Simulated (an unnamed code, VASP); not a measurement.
## Na2BrF: VASP beside the unnamed code

INCAR

```
PREC = Accurate
ENCUT = 520
EDIFF = 1E-6
ISMEAR = 0
SIGMA = 0.01
LREAL = F
LASPH = T
NELM = 80
ALGO = Normal
ISIF = 2
LWAVE = F
LCHARG = F
GGA = PE
NBANDS = 22
```

KPOINTS

```
Automatic mesh
0
Gamma
  8 8 8
```

The input POSCAR:

```
Na2BrF
1.0
    1.8799692527      1.0854007541      6.1284169707
   -1.8799692527      1.0854007541      6.1284169707
    0.0000000000     -2.1708015083      6.1284169706
F Br Na
1 1 2
Direct
    1.0000000000      0.0000000000      0.0000000000
    0.5000000000      0.5000000000      0.5000000000
    0.2673367675      0.2673367675      0.2673367675
    0.7326632325      0.7326632325      0.7326632325
```

Input for the unnamed code:

```yaml
crystal:
  lattice:
    - [1.8799692527, 1.0854007541, 6.1284169707]
    - [-1.8799692527, 1.0854007541, 6.1284169707]
    - [0.0, -2.1708015083, 6.1284169706]
  atoms:
    - { symbol: F, position: [1.0, 0.0, 0.0] }
    - { symbol: Br, position: [0.5, 0.5, 0.5] }
    - { symbol: Na, position: [0.2673367675, 0.2673367675, 0.2673367675] }
    - { symbol: Na, position: [0.7326632325, 0.7326632325, 0.7326632325] }
kpoints:
  mp_grid: { grid: [8, 8, 8] }
  band_path:
    path:
      - [0.0, 0.0, 0.0]
      - [0.5, 0.5, 0.5]
      - [0.8124214876, 0.1875785124, 0.5]
      - [0.5, -0.1875785124, 0.1875785124]
      - [0.5, 0.0, 0.0]
      - [0.3437892562, -0.3437892562, 0.0]
      - [0.6562107438, 0.0, 0.3437892562]
      - [0.5, 0.0, 0.5]
    npoints: 1
hamiltonian:
  xc: pbe
  pseudopotentials: { paw: { folder: soft_1 } }
scf:
  occupations: { method: fixed }
  n_extra_bands: 5
output:
  forces: true
  stress: true
  eigenvalues: true
```

Alike in both runs: task single point; functional PBE; k mesh 8 × 8 × 8; no spin polarisation.

```csv
,VASP,unnamed code
version,VASP 6.6.1,unnamed code
potentials or method,"VASP PAW PBE potentials, release 64 (F, Br, Na_pv)","plane waves, PAW"
plane-wave cutoff (eV),520,420
occupations,"gaussian, width 0.01 eV",fixed
valence electrons in the cell,28,32
```

|  | VASP | unnamed code | unnamed code less VASP |
| --- | --- | --- | --- |
| gap on the k mesh at the Fermi level (eV) | 3.16 | 3.16 | +0.003 |
| pressure (GPa) | 1.5 | 1.6 | +0.06 |
| traceless stress, the component that is largest in VASP (GPa) | 0.15 | 0.14 | -0.007 |
| rms of the force components (eV/Å) | 0.009 | 0.009 | -0.0005 |

Atom by atom the forces differ by 0.000 eV/Å (rms over components). VASP's potentials hold 28 valence electrons a cell and the unnamed code's 32, so a difference there can come from the potentials and not from the codes.

Cost of the runs:

|  | VASP | unnamed code |
| --- | --- | --- |
| wall time | not given | 1.3 s |
| run on | 1 core | 2 threads |
| processor | Intel Xeon Platinum 8488C (Sapphire Rapids) | AMD EPYC 9R45 (Zen 5) |
| launch command | `mpirun -np 1 vasp_std > vasp.out` | `dft run input.yaml --threads 2 --pin off --max-ram 2764MiB --backend cpu --events-out ev --progress --plain --runs-dir out` |

Each run was timed once on a host shared with other jobs, which can slow it. A time includes anything else that the run computed. The unnamed code was a development build.
